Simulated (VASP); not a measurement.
Write the native input for VASP 6.6.1 that does the following.

```yaml
Task: single point
Functional: PBE
Potentials_or_basis: VASP PAW PBE potentials, release 64 (C)
Cutoff: 520 eV
k_mesh: 6 × 6 × 6
Occupations: gaussian, width 0.05 eV
Spin: no spin polarisation
Dipole_correction: no
Further_INCAR_settings: LREAL = Auto; ALGO = Normal; EDIFF = 1e-07; NBANDS = 43
```

The structure of C (a cell with a defect) lies in POSCAR:

```
C
1.0
    3.5715485858      0.0000000000     -3.5715485858
    0.0000000000      3.5715485858     -3.5715485858
    3.5715485858      3.5715485858      0.0000000000
C
15
Direct
    0.2500000000      0.2500000000      0.2500000000
    0.2500000000      0.7500000000      0.7500000000
    0.2500000000      0.7500000000      0.2500000000
    0.7500000000      0.2500000000      0.7500000000
    0.7500000000      0.2500000000      0.2500000000
    0.7500000000      0.7500000000      0.7500000000
    0.7500000000      0.7500000000      0.2500000000
    0.1250000000      0.1250000000      0.1250000000
    0.1250000000      0.1250000000      0.6250000000
    0.1250000000      0.6250000000      0.1250000000
    0.2762709642      0.5312500000      0.5962395179
    0.6250000000      0.1250000000      0.1250000000
    0.6250000000      0.1250000000      0.6250000000
    0.6250000000      0.6250000000      0.1250000000
    0.6250000000      0.6250000000      0.6250000000
```

This cell differs from its parent crystal: atoms taken out, atom 11 moved 0.250 of the way to it and -0.525 Å across, host rigid.

The input as run:

INCAR

```
SYSTEM = C
PREC     = Accurate       ! precision mode
ENCUT    = 520            ! plane-wave cutoff, eV
EDIFF    = 1E-7           ! SCF threshold, eV
ISMEAR   = 0              ! smearing method
SIGMA    = 0.05           ! smearing width, eV
LREAL    = Auto         
LASPH    = .True.         ! aspherical terms in the spheres
NELM     = 80             ! most SCF steps
ALGO     = Normal         ! electronic algorithm
ISIF     = 2              ! what is computed and relaxed
LWAVE    = .False.        ! write WAVECAR
LCHARG   = .False.        ! write CHGCAR
GGA      = PE             ! functional
NBANDS   = 43             ! bands
```

KPOINTS

```
Automatic mesh
0
Gamma
  6 6 6
  0 0 0
```

Potentials or basis: VASP PAW PBE potentials, release 64 (C).

Run with:

```sh
$ cat potpaw_PBE.64/C/POTCAR > POTCAR
$ mpirun -np 1 vasp_std > vasp.out
```

It gave:

* Pressure: -4.0 GPa
* Largest force: 7.074 eV/Å
* Band gap on the k mesh: zero (bands 30 and 31 overlap by 1.34 eV)

Caveat: the cell differs from its parent crystal (atoms taken out, atom 11 moved 0.250 of the way to it and -0.525 Å across, host rigid).

Wall time 6.7 min on 1 thread of Intel(R) Xeon(R) 6975P-C (Granite Rapids), with other jobs on the host, peak memory 0.31 GiB.
